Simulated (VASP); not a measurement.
LiY3, 4 atoms in the cell. The structure is cubic, space group Fm-3m (No. 225). Conventional cell: a = 7.800 Å, b = 7.800 Å, c = 7.800 Å, α = 90.00°, β = 90.00°, γ = 90.00°. Within 4.4 Å of Y (site symmetry m-3m) lie 8 Y at 3.38 Å and 6 Li at 3.90 Å. Within 4.4 Å of Y (site symmetry -43m) lie 4 Li at 3.38 Å and 10 Y at 3.38 to 3.90 Å. Li (site symmetry m-3m) has 14 Y at 3.38 to 3.90 Å within 4.4 Å. 

| Property | Result |
| --- | --- |
| Program | VASP 6.6.1 |
| Task | relaxation of cell and atoms |
| Functional | PBE |
| Dispersion | D3(BJ) |
| Potentials or basis | VASP PAW PBE potentials, release 64 (Y_sv, Li_sv) |
| Cutoff | 600 eV |
| k mesh | 6 × 6 × 6 |
| Occupations | fermi-dirac, width 0.05 eV |
| Spin | no spin polarisation |
| Dipole correction | no |
| Further INCAR settings | ALGO = Fast; EDIFF = 1e-06; IBRION = 2; EDIFFG = -0.01; NSW = 60; ISIF = 3 |

Potentials or basis: VASP PAW PBE potentials, release 64 (Y_sv, Li_sv).

Run with:

```sh
$ cat potpaw_PBE.64/Y_sv/POTCAR potpaw_PBE.64/Li_sv/POTCAR > POTCAR
$ mpirun -np 1 vasp_std > vasp.out
```

Hardware: 1 thread of Intel(R) Xeon(R) Platinum 8488C (Sapphire Rapids) (shared host).

Q: Estimate the wall time of this run.

A: Wall time 19 min on 1 thread of Intel(R) Xeon(R) Platinum 8488C (Sapphire Rapids), on a shared host, peak memory 0.4 GiB. Counts: scf iterations 302, k points 16, ion steps 7.
